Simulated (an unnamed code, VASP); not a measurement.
# Two plane-wave programs on Ru

File INCAR:

```
SYSTEM = Ru
ALGO = Fast
EDIFF = 1E-6
ENCUT = 520
GGA = PS
ISIF = 2
ISMEAR = 0
LASPH = .True.
LCHARG = .True.
LELF = .True.
LREAL = .False.
LVHAR = .True.
LWAVE = .False.
NBANDS = 21
NELM = 100
PREC = Accurate
SIGMA = 0.15
```

Contents of KPOINTS:

```
k-points
0
Gamma
  24 24 12
  0 0 0
```

POSCAR

```
Ru
1.0
    3.0102017593      0.0000000000      0.0000000000
   -1.5051008797      2.0796707279      0.0000000000
    0.0000000000      0.0000000000      4.2819000000
Ru
2
Direct
    0.3333333333      0.6666666667      0.2500000000
    0.6666666667      0.3333333333      0.7500000000
```

Input for the unnamed code:

```yaml
crystal:
  lattice:
    - [3.0102017593, 0.0, 0.0]
    - [-1.5051008797, 2.0796707279, 0.0]
    - [0.0, 0.0, 4.2819]
  atoms:
    - { symbol: Ru, position: [0.3333333333, 0.6666666667, 0.25] }
    - { symbol: Ru, position: [0.6666666667, 0.3333333333, 0.75] }
basis:
  ecutwfc: 420
kpoints:
  mp_grid: { grid: [24, 24, 12] }
hamiltonian:
  xc: pbesol
scf:
  occupations: { method: gaussian, width: 0.15 }
output:
  forces: true
  stress: true
  eigenvalues: true
```

Change from the starting cell: strain +0.1125 x Voigt [1, -1, 0, 0, 0, 0], atoms carried along.

Alike in both runs: task single point; functional PBEsol; k mesh 24 × 24 × 12; occupations gaussian, width 0.15 eV; no spin polarisation.

|  | VASP | unnamed code |
| --- | --- | --- |
| version | VASP 6.6.1 | unnamed code |
| potentials or method | VASP PAW PBE potentials, release 64 (Ru_pv) | scalar-relativistic, plane waves, PAW |
| plane-wave cutoff (eV) | 520 | 420 |
| valence electrons in the cell | 28 | 32 |

VASP gave:

- gap on the k mesh at the Fermi level (eV): none
- pressure (GPa): 7.9
- traceless stress, the component that is largest in VASP (GPa): 36.81
- rms of the force components (eV/Å): 0.460

Problem. Estimate the unnamed code's values.

Solution. gap on the k mesh at the Fermi level (eV): none; pressure (GPa): 7.9; traceless stress, the component that is largest in VASP (GPa): 36.80; rms of the force components (eV/Å): 0.458.

VASP's potentials were made for PBE, not for PBEsol. Atom by atom the forces differ by 0.003 eV/Å (rms over components). A gap of «none» marks a metal or a gap that the smearing closes. VASP's potentials hold 28 valence electrons a cell and the unnamed code's 32, so a difference there can come from the potentials and not from the codes.

Time and hardware:

|  | unnamed code | VASP |
| --- | --- | --- |
| wall time | 57 s | not given |
| run on | 1 thread | 1 core |
| processor | Intel Xeon at 2.5 GHz (Skylake/Cascade Lake) | Intel Xeon Platinum 8488C (Sapphire Rapids) |
| launch command | `dft run input.yaml --threads 1 --pin off --max-ram 2560MiB --backend cpu --events-out ev --progress --plain --runs-dir out` | `mpirun -np 1 vasp_std > vasp.out` |

Each run was timed once on a host shared with other jobs, which can slow it. A run may also have computed things that aren't shown. The unnamed code was a development build. These times show the scale of the cost.
